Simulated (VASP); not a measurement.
# Tc (P6_3/mmc) in VASP: notebook

Tc is run at these levels: PBE; tasks: single point.

All numbers are computed with VASP 6.6.1; they aren't measurements. Logs are shortened: lines on timing, memory, paths and dates and some standing lists are left out, and cuts for length are marked.

**1. The cell of the first run**

The structure is hexagonal, space group P6_3/mmc (No. 194). Conventional cell: a = 2.740 Å, b = 2.740 Å, c = 4.398 Å, α = 90.00°, β = 90.00°, γ = 120.00°. Tc (site symmetry -6m2) has 12 Tc at 2.71 to 2.74 Å within 3.6 Å.

**2. Single point, PBE**

Contents of INCAR:

```
SYSTEM = Tc
ALGO = Normal
EDIFF = 1E-6
ENCUT = 500
GGA = PE
GGA_COMPAT = .FALSE.
ISIF = 2
ISMEAR = -1
LASPH = .TRUE.
LCHARG = .FALSE.
LREAL = .FALSE.
LWAVE = .FALSE.
NBANDS = 20
NELM = 120
PREC = Accurate
SIGMA = 0.1
```

Contents of KPOINTS:

```
k-points
0
G
  12 12 7
  0 0 0
```

Contents of POSCAR:

```
Tc
1.0
    2.7400000000      0.0000000000      0.0000000000
   -1.3700000000      2.3729100000      0.0000000000
    0.0000000000      0.0000000000      4.3980000000
Tc
2
Direct
    0.3333333333      0.6666666667      0.2500000000
    0.6666666667      0.3333333333      0.7500000000
```

Potentials or basis: VASP PAW PBE potentials, release 64 (Tc_pv).

Run with:

```sh
$ cat potpaw_PBE.64/Tc_pv/POTCAR > POTCAR
$ mpirun -np 1 vasp_std > vasp.out
```

OUTCAR:

```text
SYSTEM = Tc
   EDIFF = 1E-6
   ENCUT = 500
   GGA = PE
   ISIF = 2
   ISMEAR = -1
   LASPH = .TRUE.
   LREAL = .FALSE.
   NELM = 120
   PREC = Accurate

 ion  position               nearest neighbor table
   1  0.333  0.667  0.250-   2 2.71   2 2.71   2 2.71   2 2.71   2 2.71   2 2.71
   2  0.667  0.333  0.750-   1 2.71   1 2.71   1 2.71   1 2.71   1 2.71   1 2.71

  LATTYP: Found a hexagonal cell.
 ALAT       =     2.7400000000
 C/A-ratio  =     1.6051094891

  Lattice vectors:

 A1 = (   2.7400000000,   0.0000000000,   0.0000000000)
 A2 = (  -1.3700000000,   2.3729100000,   0.0000000000)
 A3 = (   0.0000000000,   0.0000000000,   4.3980000000)

Analysis of symmetry for initial positions (statically):
=====================================================================
 Subroutine PRICEL returns:
 Original cell was already a primitive cell.

 Routine SETGRP: Setting up the symmetry group for a
 hexagonal supercell.

 Subroutine GETGRP returns: Found 24 space group operations
 (whereof 12 operations were pure point group operations)
 out of a pool of 24 trial point group operations.

The static configuration has the point symmetry D_3d.
 The point group associated with its full space group is D_6h.

Analysis of symmetry for dynamics (positions and initial velocities):
=====================================================================
 Subroutine PRICEL returns:
 Original cell was already a primitive cell.

 Routine SETGRP: Setting up the symmetry group for a
 hexagonal supercell.

 Subroutine GETGRP returns: Found 24 space group operations
 (whereof 12 operations were pure point group operations)
 out of a pool of 24 trial point group operations.

The dynamic configuration has the point symmetry D_3d.
 The point group associated with its full space group is D_6h.

 Subroutine INISYM returns: Found 24 space group operations
 (whereof 12 operations are pure point group operations),
 and found     1 'primitive' translations

----------------------------------------------------------------------------------------

                                     Primitive cell

  volume of cell :      28.5948

  direct lattice vectors                    reciprocal lattice vectors
     2.740000000  0.000000000  0.000000000     0.364963504  0.210711742  0.000000000
    -1.370000000  2.372910000  0.000000000     0.000000000  0.421423484  0.000000000
     0.000000000  0.000000000  4.398000000     0.000000000  0.000000000  0.227376080

  length of vectors
[... 80 lines left out ...]
   ENCUT  =  500.0 eV  36.75 Ry    6.06 a.u.   5.00  5.00  8.02*2*pi/ulx,y,z
   NELM   =    120;   NELMIN=  2; NELMDL= -5     # of ELM steps
   EDIFF  = 0.1E-05   stopping-criterion for ELM
   LREAL  =      F    real-space projection
   EDIFFG = 0.1E-04   stopping-criterion for IOM
   NSW    =      0    number of steps for IOM
   IBRION =     -1    ionic relax: 0-MD 1-quasi-New 2-CG
   NFREE  =      0    steps in history (QN), initial steepest desc. (CG)
   ISIF   =      2    stress and relaxation
   ISYM   =      2    0-nonsym 1-usesym 2-fastsym
   POTIM  = 0.5000    time-step for ionic-motion
   TEBEG  =    0.0;   TEEND  =   0.0 temperature during run
   PSTRESS=    0.0 pullay stress
   NELECT =      26.0000    total number of electrons
   NUPDOWN=      -1.0000    fix difference up-down
   EMIN   =  10.00;   EMAX   =-10.00  energy-range for DOS
   EFERMI =   0.00;   METHOD = LEGACY
   ISMEAR =    -1;   SIGMA  =   0.10  broadening in eV -4-tet -1-fermi 0-gaus
   EFERMI_NEDOS =   21; number of points for ismear=-14 and -15
   IALGO  =     38    algorithm
   IMIX   =      4    mixing-type and parameters
     AMIX     =   0.40;   BMIX     =  1.00
     AMIX_MAG =   1.60;   BMIX_MAG =  1.00
  volume/ion in A,a.u.               =      14.30        96.48
  Fermi-wavevector in a.u.,A,eV,Ry     =   1.586002  2.997108 34.224105  2.515401
  Thomas-Fermi vector in A             =   2.685380
   LORBIT       =      0    0 simple, 1 ext, 2 COOP (PROOUT), +10 PAW based schemes
   GGA     = PE    functional components
   LHFCALC =     F    Hartree Fock is set to
   AEXX    =    0.0000 exact exchange contribution
   IVDW    =     0    specifies the selected vdW correction
   LEPSILON=     F    determine dielectric tensor
   LRPA    =     F    only Hartree local field effects (RPA)
 non-spin polarized calculation
  energy-cutoff  :      500.00
  volume of cell :       28.59
 maximum number of plane-waves:       744
 NGX is ok and might be reduce to    20

 number of electron      25.9999993 magnetization

 Free energy of the ion-electron system (eV)
  ---------------------------------------------------
  ext. energy  EPLUGINS =         0.00000000
  ---------------------------------------------------
  free energy    TOTEN  =       -20.72679475 eV

  energy without entropy =      -20.65647444  energy(sigma->0) =      -20.69163460

 E-fermi :  12.6812     XC(G=0): -13.8021

 val. band max:       12.6721146877   @ k =   0.3333  -0.0000   0.4286
 cond. band min:      12.6953582313   @ k =   0.4167   0.0833   0.1429
 fundamental gap:      0.0232435435
 Fermi energy:        12.6811861077

 k-point     1 :       0.0000    0.0000    0.0000
  band No.  band energies     occupation
      1     -26.7840      2.00000
      2     -25.6744      2.00000
      3     -25.6744      2.00000
      4     -25.4887      2.00000
      5     -25.4887      2.00000
      6     -25.4520      2.00000
[... 541 lines left out ...]
     19      24.5295      0.00000
     20      25.5577      0.00000

 [... further k-points ...]

------------------------ aborting loop because EDIFF is reached ----------------------------------------

  FORCE on cell =-STRESS in cart. coord.  units (eV):
  Direction    XX          YY          ZZ          XY          YZ          ZX
  --------------------------------------------------------------------------------------
  -------------------------------------------------------------------------------------
  Total        0.5126697      0.5126698      0.2713972     -0.0000000     -0.0000000      0.0000000
  in kB       28.7250729     28.7250825     15.2064856     -0.0000000     -0.0000000      0.0000000
  external PRESSURE =      24.2188803 kB  Pullay stress =       0.0000000 kB

 VOLUME and BASIS-vectors are now :
 -----------------------------------------------------------------------------
  energy-cutoff  :      500.00
  volume of cell :       28.59
      direct lattice vectors                 reciprocal lattice vectors
     2.740000000  0.000000000  0.000000000     0.364963504  0.210711742  0.000000000
    -1.370000000  2.372910000  0.000000000     0.000000000  0.421423484  0.000000000
     0.000000000  0.000000000  4.398000000     0.000000000  0.000000000  0.227376080

 POSITION                                       TOTAL-FORCE (eV/Angst)
 -----------------------------------------------------------------------------------
     -0.00000      1.58194      1.09950        -0.000000     -0.000000      0.000000
      1.37000      0.79097      3.29850         0.000000      0.000000      0.000000
 -----------------------------------------------------------------------------------
    total drift:                               -0.000000      0.000000     -0.000000

  FREE ENERGIE OF THE ION-ELECTRON SYSTEM (eV)
  ---------------------------------------------------
  free  energy   TOTEN  =       -20.7267947535 eV

  energy  without entropy=      -20.6564744372  energy(sigma->0) =      -20.69163460
```

Wall time 28 s (1 thread of Intel Xeon 8481C, shared host); peak memory 0.15 GiB.

What came out:

```yaml
Free_energy: -20.7268 eV
Pressure: 2.4 GPa
Band_gap_on_the_k_mesh: zero (bands 13 and 14 overlap by 3.38 eV)
```

Stress tensor (GPa, compression positive):
```
2.87 0.00 0.00
0.00 2.87 0.00
0.00 0.00 1.52
```

**3. Single point, PBE**

This run uses another cell than the first one, of 14.87 Å³/atom.

Contents of INCAR:

```
SYSTEM = Tc
PREC     = Accurate       ! precision mode
ENCUT    = 500            ! plane-wave cutoff, eV
EDIFF    = 1E-6           ! SCF threshold, eV
ISMEAR   = -1             ! smearing method
SIGMA    = 0.1            ! smearing width, eV
LREAL    = .FALSE.        ! projectors in reciprocal space
LASPH    = .TRUE.         ! aspherical terms in the spheres
NELM     = 120            ! most SCF steps
ALGO     = Normal         ! electronic algorithm
ISIF     = 2              ! what is computed and relaxed
LWAVE    = .FALSE.        ! write WAVECAR
LCHARG   = .TRUE.         ! write CHGCAR
GGA      = PE             ! functional
LELF     = .TRUE.         ! ELF
LVHAR    = .TRUE.       
NBANDS   = 20             ! bands
GGA_COMPAT= .FALSE.
```

Contents of KPOINTS:

```
regular mesh
0
G
  12 12 7
  0 0 0
```

Contents of POSCAR:

```
Tc
1.0
    2.7760567665      0.0000000000      0.0000000000
   -1.3880283832      2.4041360809      0.0000000000
    0.0000000000      0.0000000000      4.4558750580
Tc
2
Direct
    0.3333333333      0.6666666667      0.2500000000
    0.6666666667      0.3333333333      0.7500000000
```

Potentials or basis: VASP PAW PBE potentials, release 64 (Tc_pv).

Run with:

```sh
$ cat potpaw_PBE.64/Tc_pv/POTCAR > POTCAR
$ mpirun -np 1 vasp_std > vasp.out
```

Wall time 38 s (1 thread of Intel Xeon 8481C, shared host); peak memory 0.16 GiB.

Results (log left out):

```
Free energy            : -20.7051 eV
Pressure               : -8.7 GPa
Band gap on the k mesh : zero (bands 13 and 14 overlap by 3.20 eV)
```

Stress tensor (GPa, compression positive):
```
-8.24  0.00  0.00
 0.00 -8.24  0.00
 0.00  0.00 -9.71
```

Levels at points of the mesh, in eV from the Fermi level:
```tsv
k point	band 9	band 10	band 11	band 12	band 13	band 14	band 15	band 16	band 17	band 18
(0.00, 0.00, 0.00)	-1.47	-1.47	-1.41	-0.79	-0.79	-0.12	-0.12	1.55	2.39	2.39
(0.50, 0.00, 0.00)	-4.42	-1.79	-1.11	-0.94	-0.50	2.75	3.11	3.15	5.02	6.76
```

Caveat: the cell stands under tension.

The gap in the log of VASP goes by the Fermi energy; the results here count the filled bands.